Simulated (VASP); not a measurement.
# SnSe2 (P-3m1) in VASP: notebook

Runs on SnSe2. Level: PBEsol. Tasks: relaxation of cell and atoms.

All numbers are computed with VASP 6.6.1; they aren't measurements. Logs are shortened: lines on timing, memory, paths and dates and some standing lists are left out, and cuts for length are marked.

**1. The cell of the first run**

Symmetry: P-3m1, No. 164, trigonal system. The conventional cell has a = 3.811 Å, b = 3.811 Å, c = 6.136 Å, α = 90.00°, β = 90.00°, γ = 120.00°. Within 3.5 Å of Sn (site symmetry -3m) lie 6 Se at 2.68 Å. Se (site symmetry 3m) has 3 Sn at 2.68 Å within 3.5 Å.

**2. Relaxation of cell and atoms, PBEsol, target pressure 25.8 GPa, at which the enthalpy is minimised**

The input, INCAR:

```
ALGO = Normal
EDIFF = 1E-7
EDIFFG = -0.05
ENCUT = 500
GGA = PS
GGA_COMPAT = False
IBRION = 2
ISIF = 3
ISMEAR = 0
LASPH = True
LCHARG = False
LREAL = False
LWAVE = False
NELM = 120
NELMIN = 4
NSW = 80
PREC = Accurate
PSTRESS = 258.0
SIGMA = 0.1
```

The input, KPOINTS:

```
k-points
0
Gamma
  6 6 4
```

The input, POSCAR:

```
SnSe2
1.0
    3.8110000000      0.0000000000      0.0000000000
   -1.9055000000      3.3004228138      0.0000000000
    0.0000000000      0.0000000000      6.1360000000
Sn Se
1 2
Direct
    0.0000000000      0.0000000000      0.0000000000
    0.3333333333      0.6666666667      0.2490000000
    0.6666666667      0.3333333333      0.7510000000
```

Potentials or basis: VASP PAW PBE potentials, release 64 (Sn_d, Se).

Started as:

```console
$ cat potpaw_PBE.64/Sn_d/POTCAR potpaw_PBE.64/Se/POTCAR > POTCAR
$ mpirun -np 1 vasp_std > vasp.out
```

OUTCAR:

```text
EDIFF = 1E-7
   EDIFFG = -0.05
   ENCUT = 500
   GGA = PS
   IBRION = 2
   ISIF = 3
   ISMEAR = 0
   LASPH = True
   LREAL = False
   NELM = 120
   NELMIN = 4
   NSW = 80
   PREC = Accurate
   PSTRESS = 258.0

 ion  position               nearest neighbor table
   1  0.000  0.000  0.000-   2 2.68   3 2.68   2 2.68   3 2.68   3 2.68   2 2.68
   2  0.333  0.667  0.249-   1 2.68   1 2.68   1 2.68
   3  0.667  0.333  0.751-   1 2.68   1 2.68   1 2.68

  LATTYP: Found a hexagonal cell.
 ALAT       =     3.8110000000
 C/A-ratio  =     1.6100760955

  Lattice vectors:

 A1 = (   3.8110000000,   0.0000000000,   0.0000000000)
 A2 = (  -1.9055000000,   3.3004228138,   0.0000000000)
 A3 = (   0.0000000000,   0.0000000000,   6.1360000000)

Analysis of symmetry for initial positions (statically):
=====================================================================
 Subroutine PRICEL returns:
 Original cell was already a primitive cell.

 Routine SETGRP: Setting up the symmetry group for a
 hexagonal supercell.

 Subroutine GETGRP returns: Found 12 space group operations
 (whereof 12 operations were pure point group operations)
 out of a pool of 24 trial point group operations.

The static configuration has the point symmetry D_3d.

Analysis of symmetry for dynamics (positions and initial velocities):
=====================================================================
 Subroutine PRICEL returns:
 Original cell was already a primitive cell.

 Routine SETGRP: Setting up the symmetry group for a
 hexagonal supercell.

 Subroutine GETGRP returns: Found 12 space group operations
 (whereof 12 operations were pure point group operations)
 out of a pool of 24 trial point group operations.

The dynamic configuration has the point symmetry D_3d.

 Subroutine INISYM returns: Found 12 space group operations
 (whereof 12 operations are pure point group operations),
 and found     1 'primitive' translations

----------------------------------------------------------------------------------------

                                     Primitive cell

  volume of cell :      77.1781

  direct lattice vectors                    reciprocal lattice vectors
     3.811000000  0.000000000  0.000000000     0.262398321  0.151495741  0.000000000
    -1.905500000  3.300422814  0.000000000     0.000000000  0.302991482  0.000000000
     0.000000000  0.000000000  6.136000000     0.000000000  0.000000000  0.162972621

  length of vectors
     3.811000000  3.811000000  6.136000000     0.302991482  0.302991482  0.162972621

  position of ions in fractional coordinates (direct lattice)
     0.000000000  0.000000000  0.000000000
     0.333333333  0.666666667  0.249000000
     0.666666667  0.333333333  0.751000000

  ion indices of the primitive-cell ions
   primitive index   ion index
                 1           1
                 2           2
                 3           3

----------------------------------------------------------------------------------------

 KPOINTS: k-points

Automatic generation of k-mesh.
 Grid dimensions read from file:
 generate k-points for:    6    6    4

 Generating k-lattice:

  Cartesian coordinates                     Fractional coordinates (reciprocal lattice)
     0.043733053  0.025249290  0.000000000     0.166666667  0.000000000  0.000000000
     0.000000000  0.050498580  0.000000000     0.000000000  0.166666667  0.000000000
     0.000000000  0.000000000  0.040743155     0.000000000  0.000000000  0.250000000

  Length of vectors
     0.050498580  0.050498580  0.040743155

  Shift w.r.t. Gamma in fractional coordinates (k-lattice)
     0.000000000  0.000000000  0.000000000

 Subroutine IBZKPT returns following result:
 ===========================================

 Found     24 irreducible k-points:

 Following reciprocal coordinates:
            Coordinates               Weight
  0.000000  0.000000  0.000000      1.000000
  0.166667 -0.000000  0.000000      6.000000
  0.333333  0.000000  0.000000      6.000000
  0.500000  0.000000  0.000000      3.000000
  0.166667  0.166667  0.000000      6.000000
  0.333333  0.166667  0.000000     12.000000
[... 16 lines left out ...]
  0.333333  0.166667  0.500000     12.000000
  0.333333  0.333333  0.500000      2.000000
   k-points           NKPTS =     24   k-points in BZ     NKDIM =     24   number of bands    NBANDS=     17
   number of dos      NEDOS =    301   number of ions     NIONS =      3
   total plane-waves  NPLWV =  37632
   dimension x,y,z NGX =    28 NGY =   28 NGZ =   48
   dimension x,y,z NGXF=    56 NGYF=   56 NGZF=   96
   ions per type =               1   2
   NGX,Y,Z   is equivalent  to a cutoff of  12.21, 12.21, 13.00 a.u.
   NGXF,Y,Z  is equivalent  to a cutoff of  24.43, 24.43, 26.01 a.u.
 SYSTEM =  unknown system
   PREC   = accura    normal or accurate (medium, high low for compatibility)
   ISTART =      0    job   : 0-new  1-cont  2-samecut
   ICHARG =      2    charge: 1-file 2-atom 10-const
   ISPIN  =      1    spin polarized calculation?
   LNONCOLLINEAR =      F non collinear calculations
   LSORBIT =      F    spin-orbit coupling
   LASPH  =      T    aspherical Exc in radial PAW
   ENCUT  =  500.0 eV  36.75 Ry    6.06 a.u.   6.95  6.95 11.19*2*pi/ulx,y,z
   NELM   =    120;   NELMIN=  4; NELMDL= -5     # of ELM steps
   EDIFF  = 0.1E-06   stopping-criterion for ELM
   LREAL  =      F    real-space projection
   EDIFFG = -.5E-01   stopping-criterion for IOM
   NSW    =     80    number of steps for IOM
   IBRION =      2    ionic relax: 0-MD 1-quasi-New 2-CG
   NFREE  =      1    steps in history (QN), initial steepest desc. (CG)
   ISIF   =      3    stress and relaxation
   ISYM   =      2    0-nonsym 1-usesym 2-fastsym
   POTIM  = 0.5000    time-step for ionic-motion
   TEBEG  =    0.0;   TEEND  =   0.0 temperature during run
   PSTRESS=  258.0 pullay stress
   NELECT =      26.0000    total number of electrons
   NUPDOWN=      -1.0000    fix difference up-down
   EMIN   =  10.00;   EMAX   =-10.00  energy-range for DOS
   EFERMI =   0.00;   METHOD = LEGACY
   ISMEAR =     0;   SIGMA  =   0.10  broadening in eV -4-tet -1-fermi 0-gaus
   EFERMI_NEDOS =   21; number of points for ismear=-14 and -15
   IALGO  =     38    algorithm
   IMIX   =      4    mixing-type and parameters
     AMIX     =   0.40;   BMIX     =  1.00
     AMIX_MAG =   1.60;   BMIX_MAG =  1.00
  volume/ion in A,a.u.               =      25.73       173.61
  Fermi-wavevector in a.u.,A,eV,Ry     =   1.139116  2.152617 17.654722  1.297585
  Thomas-Fermi vector in A             =   2.275820
   LORBIT       =      0    0 simple, 1 ext, 2 COOP (PROOUT), +10 PAW based schemes
   GGA     = PS    functional components
   LHFCALC =     F    Hartree Fock is set to
   AEXX    =    0.0000 exact exchange contribution
   IVDW    =     0    specifies the selected vdW correction
   LEPSILON=     F    determine dielectric tensor
   LRPA    =     F    only Hartree local field effects (RPA)
 conjugate gradient relaxation of ions
 non-spin polarized calculation
 Gauss-broadening in eV      SIGMA  =   0.10
  energy-cutoff  :      500.00
  volume of cell :       77.18
 maximum number of plane-waves:      1968
   NGX = 13   NGY = 13   NGZ = 23

--------------------------------------- Ionic step        1  -------------------------------------------

 number of electron      26.0000006 magnetization

 Free energy of the ion-electron system (eV)
  ---------------------------------------------------
  ext. energy  EPLUGINS =         0.00000000
  ---------------------------------------------------
  free energy    TOTEN  =       -12.93303826 eV

  energy without entropy =      -12.93303825  energy(sigma->0) =      -12.93303826

 E-fermi :   4.4211     XC(G=0):  -9.6367

 val. band max:        4.0606743874   @ k =   0.0000   0.0000   0.0000
 cond. band min:       4.8004783305   @ k =   0.5000   0.0000   0.2500
 fundamental gap:      0.7398039432
 Fermi energy:         4.4210659672

 k-point     1 :       0.0000    0.0000    0.0000
  band No.  band energies     occupation
      1     -17.1103      2.00000
      2     -17.1103      2.00000
      3     -17.0720      2.00000
      4     -17.0555      2.00000
      5     -17.0555      2.00000
      6      -9.9720      2.00000
[... 9 lines left out ...]
     16       8.6385      0.00000
     17       8.6385      0.00000
[... 488 lines left out ...]
  FREE ENERGIE OF THE ION-ELECTRON SYSTEM (eV)
  ---------------------------------------------------
  free  energy   TOTEN  =       -12.9330382569 eV

  energy  without entropy=      -12.9330382543  energy(sigma->0) =      -12.93303826

  enthalpy is  TOTEN    =        -0.5049879157 eV   P V=       12.4280503412

--------------------------------------- Ionic step        2  -------------------------------------------

 number of electron      25.9999997 magnetization

 E-fermi :  13.2334     XC(G=0): -12.5634

 val. band max:       12.8889108825   @ k =   0.1667  -0.0000   0.0000
 cond. band min:      13.5620836951   @ k =   0.3333   0.3333   0.0000
 fundamental gap:      0.6731728126
 Fermi energy:        13.2333927668

 k-point     1 :       0.0000    0.0000    0.0000
  band No.  band energies     occupation
      1     -10.6644      2.00000
      2     -10.6644      2.00000
      3     -10.4937      2.00000
      4     -10.2377      2.00000
      5     -10.2377      2.00000
      6      -7.7161      2.00000
[... 9 lines left out ...]
     16      18.2615      0.00000
     17      19.0434      0.00000
[... 519 lines left out ...]
 POSITION                                       TOTAL-FORCE (eV/Angst)
 -----------------------------------------------------------------------------------
      0.00000      0.00000      0.00000        -0.000000      0.000000      0.000000
     -0.00000      2.07273      1.45056        -0.000000      0.000000      2.778233
      1.79504      1.03637      4.35529         0.000000      0.000000     -2.778233
 -----------------------------------------------------------------------------------
    total drift:                               -0.000000      0.000000      0.000000

  FREE ENERGIE OF THE ION-ELECTRON SYSTEM (eV)
  ---------------------------------------------------
  free  energy   TOTEN  =       -12.0967081207 eV

  energy  without entropy=      -12.0967081206  energy(sigma->0) =      -12.09670812

  enthalpy is  TOTEN    =        -1.6611822496 eV   P V=       10.4355258710

[... ionic steps 4 to 13 ...]

--------------------------------------- Ionic step       14  -------------------------------------------

 number of electron      25.9999999 magnetization

------------------------ aborting loop because EDIFF is reached ----------------------------------------

  FORCE on cell =-STRESS in cart. coord.  units (eV):
  Direction    XX          YY          ZZ          XY          YZ          ZX
  --------------------------------------------------------------------------------------
  -------------------------------------------------------------------------------------
  Total        8.9308745      8.9308745      8.9639786      0.0000000      0.0000000      0.0000000
  in kB      249.7547735    249.7547735    250.6805407      0.0000000      0.0000000      0.0000000
  external PRESSURE =      -7.9366374 kB  Pullay stress =     258.0000000 kB

 VOLUME and BASIS-vectors are now :
 -----------------------------------------------------------------------------
  energy-cutoff  :      500.00
  volume of cell :       57.29
      direct lattice vectors                 reciprocal lattice vectors
     3.581544372  0.000000000 -0.000000000     0.279209161  0.161201484 -0.000000000
    -1.790772186  3.101708411  0.000000000    -0.000000000  0.322402969 -0.000000000
    -0.000000000  0.000000000  5.157265226     0.000000000 -0.000000000  0.193901216
[... 48 lines left out ...]
  FREE ENERGIE OF THE ION-ELECTRON SYSTEM (eV)
  ---------------------------------------------------
  free  energy   TOTEN  =       -11.9204300223 eV

  energy  without entropy=      -11.9147431587  energy(sigma->0) =      -11.91758659

  enthalpy is  TOTEN    =        -2.7093531406 eV   P V=        9.2110768818

--------------------------------------- Ionic step       16  -------------------------------------------

 number of electron      25.9999998 magnetization

 Free energy of the ion-electron system (eV)
  ---------------------------------------------------
  ext. energy  EPLUGINS =         0.00000000
  ---------------------------------------------------
  free energy    TOTEN  =       -11.88659543 eV

  energy without entropy =      -11.88076001  energy(sigma->0) =      -11.88367772

 E-fermi :   8.7385     XC(G=0): -11.2640

 val. band max:        8.4912242029   @ k =   0.3333   0.3333   0.5000
 cond. band min:       8.8000598237   @ k =   0.3333   0.1667   0.0000
 fundamental gap:      0.3088356208
 Fermi energy:         8.7384620496

 k-point     1 :       0.0000    0.0000    0.0000
  band No.  band energies     occupation
      1     -13.4022      2.00000
      2     -13.4022      2.00000
      3     -13.3474      2.00000
      4     -13.3116      2.00000
      5     -13.3116      2.00000
      6      -8.0147      2.00000
[... 9 lines left out ...]
     16      13.3191      0.00000
     17      13.3191      0.00000
[... 480 lines left out ...]
 POSITION                                       TOTAL-FORCE (eV/Angst)
 -----------------------------------------------------------------------------------
     -0.00000      0.00000      5.14408         0.000000     -0.000000      0.000000
     -0.00000      2.06492      1.57797        -0.000000      0.000000      0.010099
      1.78828      1.03246      3.56611         0.000000     -0.000000     -0.010099
 -----------------------------------------------------------------------------------
    total drift:                                0.000000      0.000000      0.000000

  FREE ENERGIE OF THE ION-ELECTRON SYSTEM (eV)
  ---------------------------------------------------
  free  energy   TOTEN  =       -11.8865954265 eV

  energy  without entropy=      -11.8807600117  energy(sigma->0) =      -11.88367772

  enthalpy is  TOTEN    =        -2.7101094766 eV   P V=        9.1764859499

 reached required accuracy - stopping structural energy minimisation
```

It took 4.2 min on 1 thread of Intel Xeon 8481C, shared host; peak memory 0.22 GiB.

What came out:

```
Free energy                                                : -11.8866 eV
Relaxed volume                                             : 19.00 Å³/atom
Relaxed cell                                               : a = 3.577 Å, b = 3.577 Å, c = 5.144 Å, α = 90.00°, β = 90.00°, γ = 120.00°
Space group after relaxing (to 0.1 Å)                      : P-3m1 (No. 164)
Energy change on relaxing (the run minimises the enthalpy) : +348.8 meV/atom
Ionic steps                                                : 16
Pressure after relaxing                                    : 25.8 GPa
Largest force after relaxing                               : 0.010 eV/Å
Band gap on the k mesh                                     : zero (bands 13 and 14 overlap by 1.34 eV)
```

Forces on the atoms (eV/Å):
```
Sn   0.000  0.000  0.000
Se   0.000  0.000  0.010
Se   0.000  0.000 -0.010
```

Stress tensor (GPa, compression positive):
```
25.76  0.00  0.00
 0.00 25.76  0.00
 0.00  0.00 25.88
```

Step by step:
| step | energy change (eV) | largest force (eV/Å) | pressure (GPa) | volume (Å³) |
| --- | --- | --- | --- | --- |
| 1 | 0.0000 | 0.6139 | 2.66 | 77.18 |
| 2 | 10.6752 | 13.4872 | 166.03 | 42.67 |
| 3 | 0.8363 | 2.7782 | 22.36 | 64.80 |
| 4 | 0.9995 | 3.0528 | 25.19 | 63.67 |
| 5 | 1.0895 | 3.1976 | 26.70 | 63.09 |
| 6 | 1.0516 | 1.7403 | 27.21 | 59.24 |
| 7 | 1.4644 | 0.2325 | 30.81 | 55.29 |
| 8 | 1.4014 | 0.3563 | 30.21 | 55.66 |
| 9 | 0.7345 | 0.4010 | 17.62 | 59.63 |
| 10 | 0.9819 | 0.1303 | 22.58 | 57.88 |
| 11 | 1.0161 | 0.0790 | 25.35 | 57.20 |
| 12 | 1.0399 | 0.1288 | 26.00 | 57.04 |
| 13 | 1.0471 | 0.1420 | 26.18 | 56.99 |
| 14 | 0.9981 | 0.0294 | 25.01 | 57.29 |
| 15 | 1.0126 | 0.0634 | 25.36 | 57.20 |
| 16 | 1.0464 | 0.0101 | 25.80 | 56.99 |

Final structure:
```xyz
3
Lattice="3.5766 0.0000 0.0000 -1.7883 3.0974 0.0000 0.0000 0.0000 5.1441" Properties=species:S:1:pos:R:3 pbc="T T T"
Sn    0.0000    0.0000    5.1441
Se    0.0000    2.0649    1.5780
Se    1.7883    1.0325    3.5661
```

Levels at points of the mesh, in eV from the Fermi level:
```tsv
k point	band 10	band 11	band 12	band 13	band 14	band 15	band 16	band 17
(0.00, 0.00, 0.00)	-1.95	-1.37	-1.37	-0.31	1.09	2.76	4.58	4.58
(0.50, 0.00, 0.00)	-5.56	-4.52	-4.32	-0.57	1.61	2.88	2.89	3.53
(0.00, 0.00, 0.50)	-2.19	-2.19	-0.71	-0.71	2.48	3.26	3.26	3.60
(0.50, 0.00, 0.50)	-3.20	-3.08	-2.83	-2.49	1.01	2.67	3.92	5.12
```

Caveat: the cell is relaxed towards a set pressure, so the run minimises the enthalpy, not the energy; the volume moved by over 15 % at a fixed basis, so the end points are rough; the PAW data sets were made with another functional, which shifts forces and pressure a little; spin-orbit coupling is left out, which moves the levels of the heavy elements.

(Part 1 of 2 ends here.)

The gap in the log of VASP goes by the Fermi energy; the results here count the filled bands.